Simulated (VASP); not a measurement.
A run of VASP 6.6.1 is set up as follows.

The input INCAR:

```
SYSTEM = Al3Pd
PREC = Accurate
ENCUT = 500
EDIFF = 1E-6
ISMEAR = 0
SIGMA = 0.1
LREAL = .False.
LASPH = .True.
NELM = 120
ALGO = Normal
ISIF = 2
LWAVE = .False.
LCHARG = .False.
GGA = PE
NBANDS = 18
GGA_COMPAT = .False.
```

KPOINTS

```
Automatic mesh
0
Gamma
  12 12 12
  0 0 0
```

The input POSCAR:

```
Al3Pd
1.0
    0.0000000000      3.1590404694      3.1590404694
    3.1590404694      0.0000000000      3.1590404694
    3.1590404694      3.1590404694      0.0000000000
Al Pd
3 1
Direct
    0.0000000000      0.0000000000      0.0000000000
    0.7500000000      0.7500000000      0.7500000000
    0.2500000000      0.2500000000      0.2500000000
    0.5000000000      0.5000000000      0.5000000000
```

Potentials or basis: VASP PAW PBE potentials, release 64 (Al, Pd).

The run is started by

```sh
$ cat potpaw_PBE.64/Al/POTCAR potpaw_PBE.64/Pd/POTCAR > POTCAR
$ mpirun -np 1 vasp_std > vasp.out
```

(1) What does it give for the pressure?

(2) What does it give for the band gap on the k mesh?

## Answers

(1) 0.0 GPa.

(2) zero (an odd number of electrons rules out a gap without spin polarisation).

Run time: the PBE single point behind this (4 atoms in its input) took 2.4 min (wall time) on one MPI rank of Intel Xeon (Emerald Rapids). The host was shared with other jobs, which can slow a run.
